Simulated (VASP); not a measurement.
Input of a VASP 6.6.1 run:

File INCAR:

```
  PREC = Accurate
  ENCUT = 520
  EDIFF = 1E-7
  ISMEAR = 0
  SIGMA = 0.05
  LREAL = F
  LASPH = T
  NELM = 100
  ALGO = Normal
  ISIF = 2
  LWAVE = F
  LCHARG = F
  GGA = PE
  NBANDS = 35
```

File KPOINTS:

```
regular mesh
0
Gamma
  6 6 8
```

Contents of POSCAR:

```
SnO2
1.0
    4.7774634334      0.0000000000      0.0000000000
    0.0000000000      4.7774769549      0.0000000000
    0.0000000000      0.0000000000      3.3064824423
Sn O
2 4
Direct
    0.5000000000      0.5000000000      0.5000000000
    0.0000000000      0.0000000000      0.0000000000
    0.3285422861      0.3286001785      0.0000000000
    0.8285422861      0.1713998215      0.5000000000
    0.1714577139      0.8286001785      0.5000000000
    0.6714577139      0.6713998215      0.0000000000
```

Potentials or basis: VASP PAW PBE potentials, release 64 (Sn_d, O).

Command:

```bash
$ cat potpaw_PBE.64/Sn_d/POTCAR potpaw_PBE.64/O/POTCAR > POTCAR
$ mpirun -np 1 vasp_std > vasp.out
```

Q: Predict the pressure.

A: 7.7 GPa.

Q: What does it give for the band gap on the k mesh?

A: 0.82 eV.

Q: What does it give for the largest force?

A: 3.521 eV/Å.

Forces on the atoms (eV/Å):
```
Sn   0.000  0.000  0.000
Sn   0.000  0.000  0.000
O   -2.490 -2.490  0.000
O   -2.490  2.490  0.000
O    2.490 -2.490  0.000
O    2.490  2.490  0.000
```

Caveat: the cell stands under pressure; spin-orbit coupling is left out, which moves the levels of the heavy elements; forces of over 1 eV/Å act on the atoms, so gaps and moduli don't describe the material at rest.

Run time: the PBE single point behind this (6 atoms in its input) took 2.5 min of wall time on one MPI rank of Intel Xeon Platinum 8375C (Ice Lake). The host was shared, so the time is rough.
